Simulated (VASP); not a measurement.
# Sb2Se3 (Pnma) in VASP: single point with PBEsol

Aim: the single point of Sb2Se3 with PBEsol.

All numbers are computed with VASP 6.6.1; they aren't measurements. Logs are shortened: lines on timing, memory, paths and dates and some standing lists are left out, and cuts for length are marked.

## 1. The cell of the first run

It takes space group Pnma (No. 62, orthorhombic). Conventional cell: a = 11.787 Å, b = 3.978 Å, c = 11.328 Å, α = 90.00°, β = 90.00°, γ = 90.00°. Within 3.7 Å of Sb (site symmetry m) lie 7 Se at 2.71 to 3.66 Å. Within 3.5 Å of Sb (site symmetry m) lie 7 Se at 2.62 to 3.43 Å. Within 3.5 Å of Se (site symmetry m) lie 5 Sb at 2.62 to 3.12 Å. Se (site symmetry m) has 5 Sb at 2.71 to 3.43 Å and 8 Se at 3.36 to 3.98 Å within 4.0 Å. Se (site symmetry m) has 4 Sb at 2.71 to 3.66 Å and 9 Se at 3.36 to 3.98 Å within 4.0 Å.

## 2. Single point, PBEsol

INCAR reads:

```
SYSTEM = Sb2Se3
ALGO     = Normal         ! electronic algorithm
EDIFF    = 1E-7           ! SCF threshold, eV
ENCUT    = 520            ! plane-wave cutoff, eV
GGA      = PS             ! functional
ISIF     = 2              ! what is computed and relaxed
ISMEAR   = 0              ! smearing method
LASPH    = .True.         ! aspherical terms in the spheres
LCHARG   = .False.        ! write CHGCAR
LREAL    = Auto         
LWAVE    = .False.        ! write WAVECAR
NBANDS   = 72             ! bands
NELM     = 80             ! most SCF steps
PREC     = Accurate       ! precision mode
SIGMA    = 0.03           ! smearing width, eV
```

KPOINTS reads:

```
k-points
0
Gamma
  3 9 3
  0 0 0
```

POSCAR reads:

```
Sb2Se3
1.0
   11.7870307197      0.0000000000      0.0000000000
    0.0000000000      3.9783608760      0.0000000000
    0.0000000000      0.0000000000     11.3282765244
Sb Se
8 12
Direct
    0.0238347763      0.2500000000      0.3287866972
    0.9761652237      0.7500000000      0.6712133028
    0.4761652237      0.7500000000      0.8287866972
    0.5238347763      0.2500000000      0.1712133028
    0.1497143001      0.7500000000      0.0375304763
    0.8502856999      0.2500000000      0.9624695237
    0.3502856999      0.2500000000      0.5375304763
    0.6497143001      0.7500000000      0.4624695237
    0.0533978863      0.2500000000      0.8675466692
    0.9466021137      0.7500000000      0.1324533308
    0.4466021137      0.7500000000      0.3675466692
    0.5533978863      0.2500000000      0.6324533308
    0.1292571431      0.7500000000      0.4478921231
    0.8707428569      0.2500000000      0.5521078769
    0.3707428569      0.2500000000      0.9478921231
    0.6292571431      0.7500000000      0.0521078769
    0.2145740389      0.2500000000      0.1958383592
    0.7854259611      0.7500000000      0.8041616408
    0.2854259611      0.7500000000      0.6958383592
    0.7145740389      0.2500000000      0.3041616408
```

Potentials or basis: VASP PAW PBE potentials, release 64 (Sb, Se).

Command:

```sh
$ cat potpaw_PBE.64/Sb/POTCAR potpaw_PBE.64/Se/POTCAR > POTCAR
$ mpirun -np 1 vasp_std > vasp.out
```

OUTCAR:

```text
SYSTEM = Sb2Se3
   EDIFF = 1E-7
   ENCUT = 520
   GGA = PS
   ISIF = 2
   ISMEAR = 0
   LASPH = .True.
   LREAL = Auto
   NELM = 80
   PREC = Accurate

 ion  position               nearest neighbor table
   1  0.024  0.250  0.329-  13 2.71  13 2.71  17 2.71  14 3.11  10 3.12  10 3.12
   2  0.976  0.750  0.671-  14 2.71  14 2.71  18 2.71  13 3.11   9 3.12   9 3.12
   3  0.476  0.750  0.829-  15 2.71  15 2.71  19 2.71  16 3.11  12 3.12  12 3.12
   4  0.524  0.250  0.171-  16 2.71  16 2.71  20 2.71  15 3.11  11 3.12  11 3.12
   5  0.150  0.750  0.038-  10 2.62  17 2.79  17 2.79   9 2.99   9 2.99
   6  0.850  0.250  0.962-   9 2.62  18 2.79  18 2.79  10 2.99  10 2.99
   7  0.350  0.250  0.538-  12 2.62  19 2.79  19 2.79  11 2.99  11 2.99
   8  0.650  0.750  0.462-  11 2.62  20 2.79  20 2.79  12 2.99  12 2.99
   9  0.053  0.250  0.868-   6 2.62   5 2.99   5 2.99   2 3.12   2 3.12
  10  0.947  0.750  0.132-   5 2.62   6 2.99   6 2.99   1 3.12   1 3.12
  11  0.447  0.750  0.368-   8 2.62   7 2.99   7 2.99   4 3.12   4 3.12
  12  0.553  0.250  0.632-   7 2.62   8 2.99   8 2.99   3 3.12   3 3.12
  13  0.129  0.750  0.448-   1 2.71   1 2.71   2 3.11
  14  0.871  0.250  0.552-   2 2.71   2 2.71   1 3.11
  15  0.371  0.250  0.948-   3 2.71   3 2.71   4 3.11
  16  0.629  0.750  0.052-   4 2.71   4 2.71   3 3.11
  17  0.215  0.250  0.196-   1 2.71   5 2.79   5 2.79
  18  0.785  0.750  0.804-   2 2.71   6 2.79   6 2.79
  19  0.285  0.750  0.696-   3 2.71   7 2.79   7 2.79
  20  0.715  0.250  0.304-   4 2.71   8 2.79   8 2.79

  LATTYP: Found a simple orthorhombic cell.
 ALAT       =     3.9783608760
 B/A-ratio  =     2.8474733383
 C/A-ratio  =     2.9627857017

  Lattice vectors:

 A1 = (   0.0000000000,   3.9783608760,   0.0000000000)
 A2 = (   0.0000000000,   0.0000000000,  11.3282765244)
 A3 = (  11.7870307197,   0.0000000000,   0.0000000000)

Analysis of symmetry for initial positions (statically):
=====================================================================
 Subroutine PRICEL returns:
 Original cell was already a primitive cell.

 Routine SETGRP: Setting up the symmetry group for a
 simple orthorhombic supercell.

 Subroutine GETGRP returns: Found  8 space group operations
 (whereof  2 operations were pure point group operations)
 out of a pool of  8 trial point group operations.

The static configuration has the point symmetry S_2 .
 The point group associated with its full space group is D_2h.

Analysis of symmetry for dynamics (positions and initial velocities):
=====================================================================
 Subroutine PRICEL returns:
 Original cell was already a primitive cell.

 Routine SETGRP: Setting up the symmetry group for a
 simple orthorhombic supercell.

 Subroutine GETGRP returns: Found  8 space group operations
 (whereof  2 operations were pure point group operations)
 out of a pool of  8 trial point group operations.

The dynamic configuration has the point symmetry S_2 .
 The point group associated with its full space group is D_2h.

 Subroutine INISYM returns: Found  8 space group operations
 (whereof  2 operations are pure point group operations),
 and found     1 'primitive' translations

----------------------------------------------------------------------------------------

                                     Primitive cell

  volume of cell :     531.2176

  direct lattice vectors                    reciprocal lattice vectors
    11.787030720  0.000000000  0.000000000     0.084839009  0.000000000  0.000000000
     0.000000000  3.978360876  0.000000000     0.000000000  0.251359801  0.000000000
     0.000000000  0.000000000 11.328276524     0.000000000  0.000000000  0.088274681

  length of vectors
    11.787030720  3.978360876 11.328276524     0.084839009  0.251359801  0.088274681

  position of ions in fractional coordinates (direct lattice)
     0.023834776  0.250000000  0.328786697
     0.976165224  0.750000000  0.671213303
     0.476165224  0.750000000  0.828786697
     0.523834776  0.250000000  0.171213303
     0.149714300  0.750000000  0.037530476
     0.850285700  0.250000000  0.962469524
[... 12 lines left out ...]
     0.285425961  0.750000000  0.695838359
     0.714574039  0.250000000  0.304161641

  ion indices of the primitive-cell ions
   primitive index   ion index
                 1           1
                 2           2
                 3           3
                 4           4
                 5           5
                 6           6
[... 12 lines left out ...]
                19          19
                20          20

----------------------------------------------------------------------------------------

 KPOINTS: k-points

Automatic generation of k-mesh.
 Grid dimensions read from file:
 generate k-points for:    3    9    3

 Generating k-lattice:

  Cartesian coordinates                     Fractional coordinates (reciprocal lattice)
     0.028279670  0.000000000  0.000000000     0.333333333  0.000000000  0.000000000
     0.000000000  0.027928867  0.000000000     0.000000000  0.111111111  0.000000000
     0.000000000  0.000000000  0.029424894     0.000000000  0.000000000  0.333333333

  Length of vectors
     0.028279670  0.027928867  0.029424894

  Shift w.r.t. Gamma in fractional coordinates (k-lattice)
     0.000000000  0.000000000  0.000000000

 Subroutine IBZKPT returns following result:
 ===========================================

 Found     20 irreducible k-points:

 Following reciprocal coordinates:
            Coordinates               Weight
  0.000000  0.000000  0.000000      1.000000
  0.333333  0.000000  0.000000      2.000000
  0.000000  0.111111  0.000000      2.000000
  0.333333  0.111111  0.000000      4.000000
  0.000000  0.222222  0.000000      2.000000
  0.333333  0.222222  0.000000      4.000000
[... 12 lines left out ...]
  0.000000  0.444444  0.333333      4.000000
  0.333333  0.444444  0.333333      8.000000
   k-points           NKPTS =     20   k-points in BZ     NKDIM =     20   number of bands    NBANDS=     72
   number of dos      NEDOS =    301   number of ions     NIONS =     20
   total plane-waves  NPLWV = 226800
   dimension x,y,z NGX =    90 NGY =   30 NGZ =   84
   dimension x,y,z NGXF=   180 NGYF=   60 NGZF=  168
   ions per type =               8  12
   NGX,Y,Z   is equivalent  to a cutoff of  12.69, 12.54, 12.33 a.u.
   NGXF,Y,Z  is equivalent  to a cutoff of  25.39, 25.07, 24.65 a.u.
 SYSTEM =  Sb2Se3
   PREC   = accura    normal or accurate (medium, high low for compatibility)
   ISTART =      0    job   : 0-new  1-cont  2-samecut
   ICHARG =      2    charge: 1-file 2-atom 10-const
   ISPIN  =      1    spin polarized calculation?
   LNONCOLLINEAR =      F non collinear calculations
   LSORBIT =      F    spin-orbit coupling
   LASPH  =      T    aspherical Exc in radial PAW
   ENCUT  =  520.0 eV  38.22 Ry    6.18 a.u.  21.92  7.40 21.06*2*pi/ulx,y,z
   NELM   =     80;   NELMIN=  2; NELMDL= -5     # of ELM steps
   EDIFF  = 0.1E-06   stopping-criterion for ELM
   LREAL  =      T    real-space projection
   EDIFFG = 0.1E-05   stopping-criterion for IOM
   NSW    =      0    number of steps for IOM
   IBRION =     -1    ionic relax: 0-MD 1-quasi-New 2-CG
   NFREE  =      0    steps in history (QN), initial steepest desc. (CG)
   ISIF   =      2    stress and relaxation
   ISYM   =      2    0-nonsym 1-usesym 2-fastsym
   POTIM  = 0.5000    time-step for ionic-motion
   TEBEG  =    0.0;   TEEND  =   0.0 temperature during run
   PSTRESS=    0.0 pullay stress
   NELECT =     112.0000    total number of electrons
   NUPDOWN=      -1.0000    fix difference up-down
   EMIN   =  10.00;   EMAX   =-10.00  energy-range for DOS
   EFERMI =   0.00;   METHOD = LEGACY
   ISMEAR =     0;   SIGMA  =   0.03  broadening in eV -4-tet -1-fermi 0-gaus
   EFERMI_NEDOS =   21; number of points for ismear=-14 and -15
   IALGO  =     38    algorithm
   IMIX   =      4    mixing-type and parameters
     AMIX     =   0.40;   BMIX     =  1.00
     AMIX_MAG =   1.60;   BMIX_MAG =  1.00
  volume/ion in A,a.u.               =      26.56       179.24
  Fermi-wavevector in a.u.,A,eV,Ry     =   0.974369  1.841290 12.917297  0.949395
  Thomas-Fermi vector in A             =   2.104823
   LORBIT       =      0    0 simple, 1 ext, 2 COOP (PROOUT), +10 PAW based schemes
   GGA     = PS    functional components
   LHFCALC =     F    Hartree Fock is set to
   AEXX    =    0.0000 exact exchange contribution
   IVDW    =     0    specifies the selected vdW correction
   LEPSILON=     F    determine dielectric tensor
   LRPA    =     F    only Hartree local field effects (RPA)
 non-spin polarized calculation
 Gauss-broadening in eV      SIGMA  =   0.03
  energy-cutoff  :      520.00
  volume of cell :      531.22
 maximum number of plane-waves:     14360
 NGX is ok and might be reduce to    90

 number of electron     111.9999995 magnetization

 Free energy of the ion-electron system (eV)
  ---------------------------------------------------
  ext. energy  EPLUGINS =         0.00000000
  ---------------------------------------------------
  free energy    TOTEN  =       -87.87121637 eV

  energy without entropy =      -87.87121637  energy(sigma->0) =      -87.87121637

 E-fermi :   4.9332     XC(G=0):  -9.6213

 val. band max:        4.7764155080   @ k =   0.3333   0.0000   0.0000
 cond. band min:       5.6111702934   @ k =   0.0000   0.0000   0.3333
 fundamental gap:      0.8347547854
 Fermi energy:         4.9332202437

 k-point     1 :       0.0000    0.0000    0.0000
  band No.  band energies     occupation
      1      -9.5564      2.00000
      2      -9.1957      2.00000
      3      -8.8923      2.00000
      4      -8.7699      2.00000
      5      -8.7112      2.00000
      6      -8.4385      2.00000
[... 60 lines left out ...]
     67       7.2650      0.00000
     68       7.3166      0.00000
[... 1347 lines left out ...]
     67       7.6518      0.00000
     68       7.7546      0.00000
 [bands above 68 left out]

------------------------ aborting loop because EDIFF is reached ----------------------------------------

  FORCE on cell =-STRESS in cart. coord.  units (eV):
  Direction    XX          YY          ZZ          XY          YZ          ZX
  --------------------------------------------------------------------------------------
  -------------------------------------------------------------------------------------
  Total        0.5185105      0.2357139      0.3421509      0.0000000     -0.0000000      0.0000000
  in kB        1.5638522      0.7109243      1.0319434      0.0000000     -0.0000000      0.0000000
  external PRESSURE =       1.1022400 kB  Pullay stress =       0.0000000 kB

 VOLUME and BASIS-vectors are now :
 -----------------------------------------------------------------------------
  energy-cutoff  :      520.00
  volume of cell :      531.22
      direct lattice vectors                 reciprocal lattice vectors
    11.787030720  0.000000000  0.000000000     0.084839009  0.000000000  0.000000000
     0.000000000  3.978360876  0.000000000     0.000000000  0.251359801  0.000000000
     0.000000000  0.000000000 11.328276524     0.000000000  0.000000000  0.088274681

 POSITION                                       TOTAL-FORCE (eV/Angst)
 -----------------------------------------------------------------------------------
      0.28094      0.99459      3.72459        -0.041751     -0.000000     -0.016086
     11.50609      2.98377      7.60369         0.041751      0.000000      0.016086
      5.61257      2.98377      9.38872         0.041751      0.000000     -0.016086
      6.17446      0.99459      1.93955        -0.041751      0.000000      0.016086
      1.76469      2.98377      0.42516         0.030422     -0.000000     -0.040549
     10.02234      0.99459     10.90312        -0.030422      0.000000      0.040549
[... 12 lines left out ...]
      3.36432      2.98377      7.88265        -0.027321     -0.000000      0.011980
      8.42271      0.99459      3.44563         0.027321      0.000000     -0.011980
 -----------------------------------------------------------------------------------
    total drift:                                0.000000      0.000000      0.000000

  FREE ENERGIE OF THE ION-ELECTRON SYSTEM (eV)
  ---------------------------------------------------
  free  energy   TOTEN  =       -87.8712163674 eV

  energy  without entropy=      -87.8712163674  energy(sigma->0) =      -87.87121637
```

Run time: 31 min. Hardware: 1 thread of Intel Xeon 8259CL, shared host; peak memory 0.78 GiB.

Results:

* Free energy: -87.8712 eV
* Pressure: 0.1 GPa
* Largest force: 0.051 eV/Å
* Band gap on the k mesh: 0.83 eV (least direct gap 0.86 eV)

Forces in eV/Å, atoms in the order of the input:
```
Sb  -0.042  0.000 -0.016
Sb   0.042  0.000  0.016
Sb   0.042  0.000 -0.016
Sb  -0.042  0.000  0.016
Sb   0.030  0.000 -0.041
Sb  -0.030  0.000  0.041
Sb  -0.030  0.000 -0.041
Sb   0.030  0.000  0.041
Se   0.038  0.000 -0.021
Se  -0.038  0.000  0.021
Se  -0.038  0.000 -0.021
Se   0.038  0.000  0.021
Se   0.033  0.000  0.025
Se  -0.033  0.000 -0.025
Se  -0.033  0.000  0.025
Se   0.033  0.000 -0.025
Se   0.027  0.000  0.012
Se  -0.027  0.000 -0.012
Se  -0.027  0.000  0.012
Se   0.027  0.000 -0.012
```

Levels at points of the mesh, in eV from the valence-band top:
```csv
k point,band 53,band 54,band 55,band 56,band 57,band 58,band 59,band 60
"(0.00, 0.00, 0.00)",-0.43,-0.17,-0.13,-0.11,0.98,1.10,1.23,1.44
```

Caveat: the PAW data sets were made with another functional, which shifts forces and pressure a little; spin-orbit coupling is left out, which moves the levels of the heavy elements. A k mesh can miss the band edges.
